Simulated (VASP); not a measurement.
# HfB2 (P6/mmm) in VASP: a series of runs, part 3 of 3

VASP 6.6.1. Earlier steps stand in the parts before.

## Step 4: Single point, PBE

This run uses another cell than the first one, of 9.90 Å³/atom.

Input file INCAR:

```
SYSTEM = HfB2
PREC = Accurate
ENCUT = 500
EDIFF = 1E-6
ISMEAR = 0
SIGMA = 0.016
LREAL = .False.
LASPH = .True.
NELM = 120
ALGO = Normal
ISIF = 2
LWAVE = .False.
LCHARG = .False.
GGA = PE
NBANDS = 15
GGA_COMPAT = .False.
```

Input file KPOINTS:

```
regular mesh
0
Gamma
  10 10 8
  0 0 0
```

Input file POSCAR:

```
HfB2
1.0
    3.1400000000      0.0000000000      0.0000000000
   -1.5700000000      2.7193197679      0.0000000000
    0.0000000000      0.0000000000      3.4800000000
Hf B
1 2
Direct
    0.0000000000      0.0000000000      0.0000000000
    0.6666666667      0.3333333333      0.5000000000
    0.3333333333      0.6666666667      0.5000000000
```

Potentials or basis: VASP PAW PBE potentials, release 64 (Hf_pv, B).

On the command line:

```bash
cat potpaw_PBE.64/Hf_pv/POTCAR potpaw_PBE.64/B/POTCAR > POTCAR
mpirun -np 1 vasp_std > vasp.out
```

OUTCAR:

```text
SYSTEM = HfB2
   PREC = Accurate
   ENCUT = 500
   EDIFF = 1E-6
   ISMEAR = 0
   LREAL = .False.
   LASPH = .True.
   NELM = 120
   ISIF = 2
   GGA = PE

 ion  position               nearest neighbor table
   1  0.000  0.000  0.000-   2 2.51   3 2.51   2 2.51   3 2.51   2 2.51   2 2.51   3 2.51   3 2.51
                             2 2.51   2 2.51   3 2.51   3 2.51
   2  0.667  0.333  0.500-   3 1.81   3 1.81   3 1.81   1 2.51   1 2.51   1 2.51   1 2.51   1 2.51
                             1 2.51
   3  0.333  0.667  0.500-   2 1.81   2 1.81   2 1.81   1 2.51   1 2.51   1 2.51   1 2.51   1 2.51
                             1 2.51

  LATTYP: Found a hexagonal cell.
 ALAT       =     3.1400000000
 C/A-ratio  =     1.1082802548

  Lattice vectors:

 A1 = (   3.1400000000,   0.0000000000,   0.0000000000)
 A2 = (  -1.5700000000,   2.7193197679,   0.0000000000)
 A3 = (   0.0000000000,   0.0000000000,   3.4800000000)

Analysis of symmetry for initial positions (statically):
=====================================================================
 Subroutine PRICEL returns:
 Original cell was already a primitive cell.

 Routine SETGRP: Setting up the symmetry group for a
 hexagonal supercell.

 Subroutine GETGRP returns: Found 24 space group operations
 (whereof 24 operations were pure point group operations)
 out of a pool of 24 trial point group operations.

The static configuration has the point symmetry D_6h.

Analysis of symmetry for dynamics (positions and initial velocities):
=====================================================================
 Subroutine PRICEL returns:
 Original cell was already a primitive cell.

 Routine SETGRP: Setting up the symmetry group for a
 hexagonal supercell.

 Subroutine GETGRP returns: Found 24 space group operations
 (whereof 24 operations were pure point group operations)
 out of a pool of 24 trial point group operations.

The dynamic configuration has the point symmetry D_6h.

 Subroutine INISYM returns: Found 24 space group operations
 (whereof 24 operations are pure point group operations),
 and found     1 'primitive' translations

----------------------------------------------------------------------------------------

                                     Primitive cell

  volume of cell :      29.7146

  direct lattice vectors                    reciprocal lattice vectors
     3.140000000  0.000000000  0.000000000     0.318471338  0.183869512  0.000000000
    -1.570000000  2.719319768  0.000000000     0.000000000  0.367739025  0.000000000
     0.000000000  0.000000000  3.480000000     0.000000000  0.000000000  0.287356322

  length of vectors
     3.140000000  3.140000000  3.480000000     0.367739025  0.367739025  0.287356322

  position of ions in fractional coordinates (direct lattice)
     0.000000000  0.000000000  0.000000000
     0.666666667  0.333333333  0.500000000
     0.333333333  0.666666667  0.500000000

  ion indices of the primitive-cell ions
   primitive index   ion index
                 1           1
                 2           2
                 3           3

----------------------------------------------------------------------------------------

[... 28 lines left out ...]
  0.200000  0.000000  0.000000      6.000000
  0.300000  0.000000  0.000000      6.000000
  0.400000  0.000000  0.000000      6.000000
  0.500000  0.000000  0.000000      3.000000
[... 16 lines left out ...]
  0.300000  0.100000  0.125000     24.000000
  0.400000  0.100000  0.125000     24.000000
 [... further k-points ...]
   k-points           NKPTS =     70   k-points in BZ     NKDIM =     70   number of bands    NBANDS=     15
   number of dos      NEDOS =    301   number of ions     NIONS =      3
   total plane-waves  NPLWV =  16128
   dimension x,y,z NGX =    24 NGY =   24 NGZ =   28
   dimension x,y,z NGXF=    48 NGYF=   48 NGZF=   56
   ions per type =               1   2
   NGX,Y,Z   is equivalent  to a cutoff of  12.71, 12.71, 13.38 a.u.
   NGXF,Y,Z  is equivalent  to a cutoff of  25.41, 25.41, 26.75 a.u.
 SYSTEM =  HfB2
   PREC   = accura    normal or accurate (medium, high low for compatibility)
   ISTART =      0    job   : 0-new  1-cont  2-samecut
   ICHARG =      2    charge: 1-file 2-atom 10-const
   ISPIN  =      1    spin polarized calculation?
   LNONCOLLINEAR =      F non collinear calculations
   LSORBIT =      F    spin-orbit coupling
   LASPH  =      T    aspherical Exc in radial PAW
   ENCUT  =  500.0 eV  36.75 Ry    6.06 a.u.   5.72  5.72  6.34*2*pi/ulx,y,z
   NELM   =    120;   NELMIN=  2; NELMDL= -5     # of ELM steps
   EDIFF  = 0.1E-05   stopping-criterion for ELM
   LREAL  =      F    real-space projection
[... 7 lines left out ...]
   TEBEG  =    0.0;   TEEND  =   0.0 temperature during run
   PSTRESS=    0.0 pullay stress
   NELECT =      16.0000    total number of electrons
   NUPDOWN=      -1.0000    fix difference up-down
   EMIN   =  10.00;   EMAX   =-10.00  energy-range for DOS
   EFERMI =   0.00;   METHOD = LEGACY
   ISMEAR =     0;   SIGMA  =   0.02  broadening in eV -4-tet -1-fermi 0-gaus
   EFERMI_NEDOS =   21; number of points for ismear=-14 and -15
   IALGO  =     38    algorithm
   IMIX   =      4    mixing-type and parameters
     AMIX     =   0.40;   BMIX     =  1.00
     AMIX_MAG =   1.60;   BMIX_MAG =  1.00
  volume/ion in A,a.u.               =       9.90        66.84
  Fermi-wavevector in a.u.,A,eV,Ry     =   1.331860  2.516850 24.134693  1.773850
  Thomas-Fermi vector in A             =   2.460838
   LORBIT       =      0    0 simple, 1 ext, 2 COOP (PROOUT), +10 PAW based schemes
   GGA     = PE    functional components
   LHFCALC =     F    Hartree Fock is set to
   AEXX    =    0.0000 exact exchange contribution
   IVDW    =     0    specifies the selected vdW correction
   LEPSILON=     F    determine dielectric tensor
   LRPA    =     F    only Hartree local field effects (RPA)
 non-spin polarized calculation
 Gauss-broadening in eV      SIGMA  =   0.02
  energy-cutoff  :      500.00
  volume of cell :       29.71
 maximum number of plane-waves:       770
 NGX is ok and might be reduce to    24

 number of electron      15.9999998 magnetization

 Free energy of the ion-electron system (eV)
  ---------------------------------------------------
  ext. energy  EPLUGINS =         0.00000000
  ---------------------------------------------------
  free energy    TOTEN  =       -26.39696931 eV

  energy without entropy =      -26.39675683  energy(sigma->0) =      -26.39686307

 E-fermi :   7.5056     XC(G=0): -12.5969

 val. band max:        7.5039022992   @ k =   0.2000   0.2000   0.1250
 cond. band min:       7.8043330646   @ k =   0.1000   0.1000   0.2500
 fundamental gap:      0.3004307653
 Fermi energy:         7.5055805137

 k-point     1 :       0.0000    0.0000    0.0000
  band No.  band energies     occupation
      1     -22.9619      2.00000
      2     -22.4723      2.00000
      3     -22.4723      2.00000
      4      -6.0812      2.00000
      5       4.6656      2.00000
      6       4.7736      2.00000
      7       4.7736      2.00000
      8       4.8891      2.00000
      9      11.6964      0.00000
     10      11.6964      0.00000
     11      12.3287      0.00000
     12      12.3287      0.00000
     13      12.6627      0.00000
     14      12.6667      0.00000
[... 401 lines left out ...]
      2     -22.8637      2.00000
      3     -22.6869      2.00000
      4      -2.2874      2.00000
      5      -0.9205      2.00000
      6       3.0247      2.00000
      7       3.9064      2.00000
      8       5.4502      2.00000
      9       8.8210      0.00000
     10      11.8020      0.00000
     11      11.8786      0.00000
     12      13.9459      0.00000
     13      15.1699      0.00000
     14      16.1059      0.00000
     15      18.4914      0.00000

 [... further k-points ...]

------------------------ aborting loop because EDIFF is reached ----------------------------------------

  FORCE on cell =-STRESS in cart. coord.  units (eV):
  Direction    XX          YY          ZZ          XY          YZ          ZX
  --------------------------------------------------------------------------------------
  -------------------------------------------------------------------------------------
  Total        0.1323623      0.1323623      0.2974073      0.0000000      0.0000000      0.0000000
  in kB        7.1368339      7.1368339     16.0358886      0.0000000      0.0000000      0.0000000
  external PRESSURE =      10.1031855 kB  Pullay stress =       0.0000000 kB

 VOLUME and BASIS-vectors are now :
 -----------------------------------------------------------------------------
  energy-cutoff  :      500.00
  volume of cell :       29.71
      direct lattice vectors                 reciprocal lattice vectors
     3.140000000  0.000000000  0.000000000     0.318471338  0.183869512  0.000000000
    -1.570000000  2.719319768  0.000000000     0.000000000  0.367739025  0.000000000
     0.000000000  0.000000000  3.480000000     0.000000000  0.000000000  0.287356322

 POSITION                                       TOTAL-FORCE (eV/Angst)
 -----------------------------------------------------------------------------------
      0.00000      0.00000      0.00000         0.000000      0.000000      0.000000
      1.57000      0.90644      1.74000        -0.000000      0.000000      0.000000
     -0.00000      1.81288      1.74000         0.000000     -0.000000     -0.000000
 -----------------------------------------------------------------------------------
    total drift:                               -0.000000      0.000000      0.000000

  FREE ENERGIE OF THE ION-ELECTRON SYSTEM (eV)
  ---------------------------------------------------
  free  energy   TOTEN  =       -26.3969693133 eV

  energy  without entropy=      -26.3967568270  energy(sigma->0) =      -26.39686307
```

OSZICAR:

```text
N       E                     dE             d eps       ncg     rms          rms(c)
DAV:   1     0.261311006454E+02    0.26131E+02   -0.78139E+03  2108   0.981E+02
DAV:   2    -0.272923538651E+02   -0.53423E+02   -0.50142E+02  2814   0.213E+02
DAV:   3    -0.287649418466E+02   -0.14726E+01   -0.14669E+01  2688   0.261E+01
DAV:   4    -0.287706988086E+02   -0.57570E-02   -0.57558E-02  2597   0.203E+00
DAV:   5    -0.287707329009E+02   -0.34092E-04   -0.34092E-04  2646   0.138E-01    0.525E+01
DAV:   6    -0.265123232791E+02    0.22584E+01   -0.27693E+00  2527   0.120E+01    0.384E+01
DAV:   7    -0.264633301907E+02    0.48993E-01   -0.95650E-01  2625   0.712E+00    0.117E+01
DAV:   8    -0.264013213610E+02    0.62009E-01   -0.23642E-01  2422   0.367E+00    0.170E+00
DAV:   9    -0.263970933254E+02    0.42280E-02   -0.18645E-02  2443   0.110E+00    0.368E-01
DAV:  10    -0.263969654578E+02    0.12787E-03   -0.71393E-04  2597   0.216E-01    0.267E-01
DAV:  11    -0.263969720768E+02   -0.66190E-05   -0.50619E-05  2604   0.538E-02    0.119E-01
DAV:  12    -0.263969692066E+02    0.28702E-05   -0.37587E-06  2478   0.147E-02    0.135E-02
DAV:  13    -0.263969693133E+02   -0.10677E-06   -0.20684E-07  1211   0.382E-03
   1 F= -.26396969E+02 E0= -.26396863E+02  d E =-.212486E-03
```

stdout:

```text
POSCAR found type information on POSCAR HfB
 POSCAR found :  2 types and       3 ions
 scaLAPACK will be used
 LDA part: xc-table for (Slater+PW92), standard interpolation
 POSCAR, INCAR and KPOINTS ok, starting setup
 FFT: planning ... GRIDC
 FFT: planning ... GRID_SOFT
 FFT: planning ... GRID
 WAVECAR not read
 entering main loop
```

It took 20 s on 1 thread of AMD EPYC 7R13 (Zen 3), shared host; peak memory 0.13 GiB.

Results:

```yaml
Free_energy: -26.3970 eV
Pressure: 1.0 GPa
Band_gap_on_the_k_mesh: zero (bands 8 and 9 overlap by 0.83 eV)
```

Stress tensor (GPa, compression positive):
```
0.71 0.00 0.00
0.00 0.71 0.00
0.00 0.00 1.60
```

Levels at points of the mesh, in eV from the Fermi level:
```csv
k point,band 6,band 7,band 8,band 9,band 10,band 11
"(0.00, 0.00, 0.00)",-2.73,-2.73,-2.62,4.19,4.19,4.82
"(0.50, 0.00, 0.00)",-3.96,-3.27,-2.70,2.27,2.89,5.74
"(0.00, 0.00, 0.50)",-1.03,-1.03,0.49,0.49,1.16,1.16
"(0.50, 0.00, 0.50)",-4.80,-4.55,-2.51,4.17,4.32,6.42
```

Caveat: spin-orbit coupling is left out, which moves the levels of the heavy elements.

## Step 5: Overview

| task | level | potentials or basis | U | cell | cutoff (eV) | smearing | gap on the mesh (eV) | pressure (GPa) |
| --- | --- | --- | --- | --- | --- | --- | --- | --- |
| single point | LDA+U | VASP PAW LDA potentials, release 64 (Hf_pv, B) | Hf d U = 7.0 eV | a = 3.111, b = 3.111, c = 3.515 Å, angles 90.0, 90.0, 120.0°, 3 atoms | 520 | methfessel-paxton 0.1 eV | none | 13.7 |
| relaxation of cell and atoms | LDA+U | VASP PAW LDA potentials, release 64 (Hf_pv, B) | Hf d U = 7.0 eV | relaxed from a = 3.140, b = 3.140, c = 3.480 Å, angles 90.0, 90.0, 120.0°, 3 atoms | 600 | methfessel-paxton 0.1 eV | none | 0.1 |
| single point | PBE | VASP PAW PBE potentials, release 64 (Hf_pv, B) | - | a = 3.140, b = 3.140, c = 3.480 Å, angles 90.0, 90.0, 120.0°, 3 atoms | 500 | gaussian 0.016 eV | none | 1.0 |

Alike in all rows: no spin polarisation; k mesh 10 × 10 × 8.

Caveats: spin-orbit coupling is left out, which moves the levels of the heavy elements; U without spin polarisation on a metal has little footing (at least some runs); the U is typed as a test and isn't derived for this compound (at least some runs); the cell stands under pressure (at least some runs).

Total energies depend on the potentials used, so only differences within one code and one set of settings carry meaning.

The gap in the log of VASP goes by the Fermi energy; the results here count the filled bands.